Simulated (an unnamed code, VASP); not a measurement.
## Ta3Cu in VASP and in the unnamed code

Contents of INCAR:

```
ALGO = Normal ; EDIFF = 1E-6
ENCUT = 520 ; GGA = PS
GGA_COMPAT = False ; ISIF = 2
ISMEAR = -1 ; LASPH = True
LCHARG = False ; LMAXMIX = 4
LORBIT = 11 ; LORBMOM = True
LREAL = False ; LSORBIT = True
LWAVE = False ; MAGMOM = 0 0 0 0 0 0 0 0 0 0 0 0
NBANDS = 58 ; NELM = 150
PREC = Accurate ; SIGMA = 0.05
```

The input KPOINTS:

```
k-points
0
Gamma
  7 7 7
```

Contents of POSCAR:

```
Ta3Cu
1.0
   -2.0065070000      2.0065070000      4.2081700000
    2.0065070000     -2.0065070000      4.2081700000
    2.0065070000      2.0065070000     -4.2081700000
Ta Cu
3 1
Direct
    0.5000000000      0.5000000000      0.0000000000
    0.2500000000      0.7500000000      0.5000000000
    0.7500000000      0.2500000000      0.5000000000
    0.0000000000      0.0000000000      0.0000000000
```

File input.yaml:

```yaml
crystal:
  lattice:
    - [-2.006507, 2.006507, 4.20817]
    - [2.006507, -2.006507, 4.20817]
    - [2.006507, 2.006507, -4.20817]
  atoms:
    - { symbol: Ta, position: [0.5, 0.5, 0.0] }
    - { symbol: Ta, position: [0.25, 0.75, 0.5] }
    - { symbol: Ta, position: [0.75, 0.25, 0.5] }
    - { symbol: Cu, position: [0.0, 0.0, 0.0] }
hamiltonian:
  xc: pbesol
  pseudopotentials: { kind: paw_fr }
magnetization:
  noncollinear: true
  spin_orbit: true
kpoints:
  mp_grid: { grid: [7, 7, 7] }
  band_path:
    path:
      - [[0.0, 0.0, 0.0], [0.0, 0.0, 0.5], [-0.1136749602, 0.1136749602, 0.5], [-0.3068374801, 0.3068374801, 0.3068374801], [0.0, 0.0, 0.0], [0.5, 0.5, -0.5], [0.3068374801, 0.6931625199, -0.3068374801], [0.0, 0.5, 0.0], [0.25, 0.25, 0.25], [0.5, 0.5, -0.1136749602], [0.5, 0.5, -0.5]]
      - [[0.0, 0.0, 0.5], [0.25, 0.25, 0.25]]
    npoints: 14
scf:
  occupations: { method: fermi_dirac, width: 0.05 }
  n_extra_bands: 10
output:
  forces: true
  stress: true
  eigenvalues: true
  fatbands: true
```

Alike in both runs: functional PBEsol; k mesh 7 × 7 × 7; occupations fermi-dirac, width 0.05 eV; non-collinear spin, spin-orbit coupling.

|  | VASP | unnamed code |
| --- | --- | --- |
| version | VASP 6.6.1 | unnamed code |
| potentials or method | VASP PAW PBE potentials, release 64 (Ta_pv, Cu) | unnamed-code PAW |
| plane-wave cutoff (eV) | 520 | 420 |
| valence electrons in the cell | 44 | 58 |
| task | single point | band structure |

```csv
,VASP,unnamed code,unnamed code less VASP
pressure (GPa),-6.3,-6.5,-0.18
"traceless stress, the component that is largest in VASP (GPa)",-0.59,-0.33,+0.262
```

VASP's potentials were made for PBE, not for PBEsol. The functional is the same, so the differences come from potentials, cutoffs and numerics. VASP's potentials hold 44 valence electrons a cell and the unnamed code's 58, so a difference there can come from the potentials and not from the codes.

How long it took:

- unnamed code: 123 s of wall time on 2 threads of an Arm Neoverse V2, started by `dft run input.yaml --threads 2 --pin off --max-ram 5632MiB --backend cpu --events-out ev --progress --plain --runs-dir out`.

Each run was timed once on a host shared with other jobs, which can slow it. A time includes anything else that the run computed. The unnamed code was a development build.
